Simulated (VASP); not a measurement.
# TaN (P-62m) in VASP: further runs

Runs on TaN. Level: PBE. Tasks: single point.

All numbers are computed with VASP 6.6.1; they aren't measurements. Logs are shortened: lines on timing, memory, paths and dates and some standing lists are left out, and cuts for length are marked.

**1. The cell of the first run**

It takes space group P-62m (No. 189, hexagonal). Conventional cell: a = 5.226 Å, b = 5.226 Å, c = 2.923 Å, α = 90.00°, β = 90.00°, γ = 120.00°. Ta (site symmetry -6) has 6 N at 2.17 Å and 5 Ta at 2.92 to 3.02 Å within 3.1 Å. Within 2.7 Å of Ta (site symmetry -62m) lie 3 N at 2.05 Å. N (site symmetry m2m) has 5 Ta at 2.05 to 2.17 Å and 4 N at 2.79 Å within 2.8 Å.

**2. Single point, PBE**

INCAR

```
ALGO = Normal
EDIFF = 1E-6
ENCUT = 520
GGA = PE
ISIF = 2
ISMEAR = 0
LASPH = True
LCHARG = True
LELF = True
LREAL = False
LVHAR = True
LWAVE = False
NBANDS = 33
NELM = 100
PREC = Accurate
SIGMA = 0.1
```

KPOINTS

```
k-points
0
Gamma
  12 12 12
```

POSCAR

```
TaN
1.0
    5.2258908357      0.0000000000      0.0000000000
   -2.6129454178      4.5257542212      0.0000000000
    0.0000000000      0.0000000000      2.9226469588
Ta N
3 3
Direct
    0.3333333333      0.6666666667      0.5000000000
    0.6666666667      0.3333333333      0.5000000000
    0.0000000000      0.0000000000      0.0000000000
    0.3924947651      0.0000000000      0.0000000000
    0.6075052349      0.6075052349      0.0000000000
    0.0000000000      0.3924947651      0.0000000000
```

Potentials or basis: VASP PAW PBE potentials, release 64 (Ta_pv, N).

Command:

```
$ cat potpaw_PBE.64/Ta_pv/POTCAR potpaw_PBE.64/N/POTCAR > POTCAR
$ mpirun -np 1 vasp_std > vasp.out
```

OUTCAR:

```text
EDIFF = 1E-6
   ENCUT = 520
   GGA = PE
   ISIF = 2
   ISMEAR = 0
   LASPH = True
   LREAL = False
   NELM = 100
   PREC = Accurate

 ion  position               nearest neighbor table
   1  0.333  0.667  0.500-   4 2.17   4 2.17   6 2.17   6 2.17   5 2.17   5 2.17   2 3.02   2 3.02
                             2 3.02   3 3.35   3 3.35   3 3.35   3 3.35   3 3.35   3 3.35
   2  0.667  0.333  0.500-   6 2.17   6 2.17   4 2.17   4 2.17   5 2.17   5 2.17   1 3.02   1 3.02
                             1 3.02   3 3.35   3 3.35   3 3.35   3 3.35   3 3.35   3 3.35
   3  0.000  0.000  0.000-   4 2.05   6 2.05   5 2.05   2 3.35   1 3.35   1 3.35   2 3.35   2 3.35
                             2 3.35   1 3.35   1 3.35   2 3.35   2 3.35   1 3.35   1 3.35
   4  0.392  0.000  0.000-   3 2.05   1 2.17   1 2.17   2 2.17   2 2.17
   5  0.608  0.608  0.000-   3 2.05   1 2.17   1 2.17   2 2.17   2 2.17
   6  0.000  0.392  0.000-   3 2.05   2 2.17   2 2.17   1 2.17   1 2.17

  LATTYP: Found a hexagonal cell.
 ALAT       =     5.2258908357
 C/A-ratio  =     0.5592629182

  Lattice vectors:

 A1 = (   5.2258908357,   0.0000000000,   0.0000000000)
 A2 = (  -2.6129454178,   4.5257542212,   0.0000000000)
 A3 = (   0.0000000000,   0.0000000000,   2.9226469588)

Analysis of symmetry for initial positions (statically):
=====================================================================
 Subroutine PRICEL returns:
 Original cell was already a primitive cell.

 Routine SETGRP: Setting up the symmetry group for a
 hexagonal supercell.

 Subroutine GETGRP returns: Found 12 space group operations
 (whereof 12 operations were pure point group operations)
 out of a pool of 24 trial point group operations.

The static configuration has the point symmetry D_3h.

Analysis of symmetry for dynamics (positions and initial velocities):
=====================================================================
 Subroutine PRICEL returns:
 Original cell was already a primitive cell.

 Routine SETGRP: Setting up the symmetry group for a
 hexagonal supercell.

 Subroutine GETGRP returns: Found 12 space group operations
 (whereof 12 operations were pure point group operations)
 out of a pool of 24 trial point group operations.

The dynamic configuration has the point symmetry D_3h.

 Subroutine INISYM returns: Found 12 space group operations
 (whereof 12 operations are pure point group operations),
 and found     1 'primitive' translations

----------------------------------------------------------------------------------------

                                     Primitive cell

  volume of cell :      69.1238

  direct lattice vectors                    reciprocal lattice vectors
     5.225890836  0.000000000  0.000000000     0.191354935  0.110478823  0.000000000
    -2.612945418  4.525754221  0.000000000     0.000000000  0.220957646  0.000000000
     0.000000000  0.000000000  2.922646959     0.000000000  0.000000000  0.342155592

  length of vectors
     5.225890836  5.225890836  2.922646959     0.220957646  0.220957646  0.342155592

  position of ions in fractional coordinates (direct lattice)
     0.333333333  0.666666667  0.500000000
     0.666666667  0.333333333  0.500000000
     0.000000000  0.000000000  0.000000000
     0.392494765  0.000000000  0.000000000
     0.607505235  0.607505235  0.000000000
     0.000000000  0.392494765  0.000000000

  ion indices of the primitive-cell ions
   primitive index   ion index
                 1           1
                 2           2
                 3           3
                 4           4
                 5           5
                 6           6

----------------------------------------------------------------------------------------

 KPOINTS: k-points

Automatic generation of k-mesh.
 Grid dimensions read from file:
 generate k-points for:   12   12   12

 Generating k-lattice:

  Cartesian coordinates                     Fractional coordinates (reciprocal lattice)
     0.015946245  0.009206569  0.000000000     0.083333333  0.000000000  0.000000000
     0.000000000  0.018413137  0.000000000     0.000000000  0.083333333  0.000000000
     0.000000000  0.000000000  0.028512966     0.000000000  0.000000000  0.083333333

  Length of vectors
     0.018413137  0.018413137  0.028512966

  Shift w.r.t. Gamma in fractional coordinates (k-lattice)
     0.000000000  0.000000000  0.000000000

 Subroutine IBZKPT returns following result:
 ===========================================

 Found    133 irreducible k-points:

 Following reciprocal coordinates:
            Coordinates               Weight
  0.000000  0.000000  0.000000      1.000000
  0.083333 -0.000000  0.000000      6.000000
  0.166667  0.000000  0.000000      6.000000
  0.250000 -0.000000  0.000000      6.000000
  0.333333 -0.000000  0.000000      6.000000
  0.416667 -0.000000  0.000000      6.000000
[... 16 lines left out ...]
  0.250000 -0.000000  0.083333     12.000000
  0.333333 -0.000000  0.083333     12.000000
 [... further k-points ...]
   k-points           NKPTS =    133   k-points in BZ     NKDIM =    133   number of bands    NBANDS=     33
   number of dos      NEDOS =    301   number of ions     NIONS =      6
   total plane-waves  NPLWV =  38400
   dimension x,y,z NGX =    40 NGY =   40 NGZ =   24
   dimension x,y,z NGXF=    80 NGYF=   80 NGZF=   48
   ions per type =               3   3
   NGX,Y,Z   is equivalent  to a cutoff of  12.72, 12.72, 13.65 a.u.
   NGXF,Y,Z  is equivalent  to a cutoff of  25.45, 25.45, 27.30 a.u.
 SYSTEM =  unknown system
   PREC   = accura    normal or accurate (medium, high low for compatibility)
   ISTART =      0    job   : 0-new  1-cont  2-samecut
   ICHARG =      2    charge: 1-file 2-atom 10-const
   ISPIN  =      1    spin polarized calculation?
   LNONCOLLINEAR =      F non collinear calculations
   LSORBIT =      F    spin-orbit coupling
   LASPH  =      T    aspherical Exc in radial PAW
   ENCUT  =  520.0 eV  38.22 Ry    6.18 a.u.   9.72  9.72  5.43*2*pi/ulx,y,z
   NELM   =    100;   NELMIN=  2; NELMDL= -5     # of ELM steps
   EDIFF  = 0.1E-05   stopping-criterion for ELM
   LREAL  =      F    real-space projection
   EDIFFG = 0.1E-04   stopping-criterion for IOM
   NSW    =      0    number of steps for IOM
   IBRION =     -1    ionic relax: 0-MD 1-quasi-New 2-CG
   NFREE  =      0    steps in history (QN), initial steepest desc. (CG)
   ISIF   =      2    stress and relaxation
   ISYM   =      2    0-nonsym 1-usesym 2-fastsym
   POTIM  = 0.5000    time-step for ionic-motion
   TEBEG  =    0.0;   TEEND  =   0.0 temperature during run
   PSTRESS=    0.0 pullay stress
   NELECT =      48.0000    total number of electrons
   NUPDOWN=      -1.0000    fix difference up-down
   EMIN   =  10.00;   EMAX   =-10.00  energy-range for DOS
   EFERMI =   0.00;   METHOD = LEGACY
   ISMEAR =     0;   SIGMA  =   0.10  broadening in eV -4-tet -1-fermi 0-gaus
   EFERMI_NEDOS =   21; number of points for ismear=-14 and -15
   IALGO  =     38    algorithm
   IMIX   =      4    mixing-type and parameters
     AMIX     =   0.40;   BMIX     =  1.00
     AMIX_MAG =   1.60;   BMIX_MAG =  1.00
  volume/ion in A,a.u.               =      11.52        77.75
  Fermi-wavevector in a.u.,A,eV,Ry     =   1.449704  2.739543 28.594574  2.101642
  Thomas-Fermi vector in A             =   2.567400
   LORBIT       =      0    0 simple, 1 ext, 2 COOP (PROOUT), +10 PAW based schemes
   GGA     = PE    functional components
   LHFCALC =     F    Hartree Fock is set to
   AEXX    =    0.0000 exact exchange contribution
   IVDW    =     0    specifies the selected vdW correction
   LEPSILON=     F    determine dielectric tensor
   LRPA    =     F    only Hartree local field effects (RPA)
 non-spin polarized calculation
 Gauss-broadening in eV      SIGMA  =   0.10
  energy-cutoff  :      520.00
  volume of cell :       69.12
 maximum number of plane-waves:      1895
 NGX is ok and might be reduce to    40

 number of electron      48.0000002 magnetization

 Free energy of the ion-electron system (eV)
  ---------------------------------------------------
  ext. energy  EPLUGINS =         0.00000000
  ---------------------------------------------------
  free energy    TOTEN  =       -67.49944983 eV

  energy without entropy =      -67.49714181  energy(sigma->0) =      -67.49829582

 E-fermi :   8.2486     XC(G=0): -12.9216

 val. band max:        8.2302744633   @ k =   0.2500  -0.0000   0.1667
 cond. band min:       8.2528695944   @ k =   0.1667   0.0000   0.0000
 fundamental gap:      0.0225951311
 Fermi energy:         8.2486090594

 k-point     1 :       0.0000    0.0000    0.0000
  band No.  band energies     occupation
      1     -28.0755      2.00000
      2     -28.0755      2.00000
      3     -27.7388      2.00000
      4     -27.7388      2.00000
      5     -27.5717      2.00000
      6     -27.4724      2.00000
[... 25 lines left out ...]
     32      11.2909      0.00000
     33      11.2909      0.00000

 k-point     2 :       0.0833   -0.0000    0.0000
  band No.  band energies     occupation
      1     -28.0812      2.00000
      2     -28.0742      2.00000
      3     -27.7339      2.00000
      4     -27.7316      2.00000
      5     -27.5701      2.00000
      6     -27.4738      2.00000
[... 25 lines left out ...]
     32      11.2676      0.00000
     33      11.3439      0.00000
[... 754 lines left out ...]
     32      11.5672      0.00000
     33      11.9819      0.00000

 k-point    24 :       0.3333   -0.0000    0.0833
  band No.  band energies     occupation
      1     -28.1191      2.00000
      2     -28.0156      2.00000
      3     -27.7422      2.00000
      4     -27.6605      2.00000
      5     -27.6101      2.00000
      6     -27.5459      2.00000
[... 25 lines left out ...]
     32      11.7498      0.00000
     33      11.9773      0.00000

 [... further k-points ...]

------------------------ aborting loop because EDIFF is reached ----------------------------------------

  FORCE on cell =-STRESS in cart. coord.  units (eV):
  Direction    XX          YY          ZZ          XY          YZ          ZX
  --------------------------------------------------------------------------------------
  -------------------------------------------------------------------------------------
  Total        0.3112753      0.3112753      0.2603865      0.0000000     -0.0000000      0.0000000
  in kB        7.2148538      7.2148538      6.0353344      0.0000000     -0.0000000      0.0000000
  external PRESSURE =       6.8216807 kB  Pullay stress =       0.0000000 kB

 VOLUME and BASIS-vectors are now :
 -----------------------------------------------------------------------------
  energy-cutoff  :      520.00
  volume of cell :       69.12
      direct lattice vectors                 reciprocal lattice vectors
     5.225890836  0.000000000  0.000000000     0.191354935  0.110478823  0.000000000
    -2.612945418  4.525754221  0.000000000     0.000000000  0.220957646  0.000000000
     0.000000000  0.000000000  2.922646959     0.000000000  0.000000000  0.342155592

 POSITION                                       TOTAL-FORCE (eV/Angst)
 -----------------------------------------------------------------------------------
     -0.00000      3.01717      1.46132         0.000000      0.000000      0.000000
      2.61295      1.50858      1.46132        -0.000000      0.000000      0.000000
      0.00000      0.00000      0.00000        -0.000000      0.000000      0.000000
      2.05113      0.00000      0.00000         0.005507      0.000000      0.000000
      1.58738      2.74942      0.00000        -0.002754     -0.004770      0.000000
     -1.02557      1.77633      0.00000        -0.002754      0.004770      0.000000
 -----------------------------------------------------------------------------------
    total drift:                               -0.000002     -0.000003      0.000000

  FREE ENERGIE OF THE ION-ELECTRON SYSTEM (eV)
  ---------------------------------------------------
  free  energy   TOTEN  =       -67.4994498332 eV

  energy  without entropy=      -67.4971418079  energy(sigma->0) =      -67.49829582
```

Run time: 1.7 min. Hardware: 1 thread of Intel Xeon 6975P-C (Granite Rapids), shared host; peak memory 0.36 GiB.

Results:

* Free energy: -67.4994 eV
* Pressure: 0.7 GPa
* Largest force: 0.006 eV/Å
* Band gap on the k mesh: zero (bands 24 and 25 overlap by 3.08 eV)

Forces in eV/Å, atoms in the order of the input:
```
Ta   0.000  0.000  0.000
Ta   0.000  0.000  0.000
Ta   0.000  0.000  0.000
N    0.006  0.000  0.000
N   -0.003 -0.005  0.000
N   -0.003  0.005  0.000
```

Caveat: spin-orbit coupling is left out, which moves the levels of the heavy elements.

[end of part 1 of 2]

The gap in the log of VASP goes by the Fermi energy; the results here count the filled bands.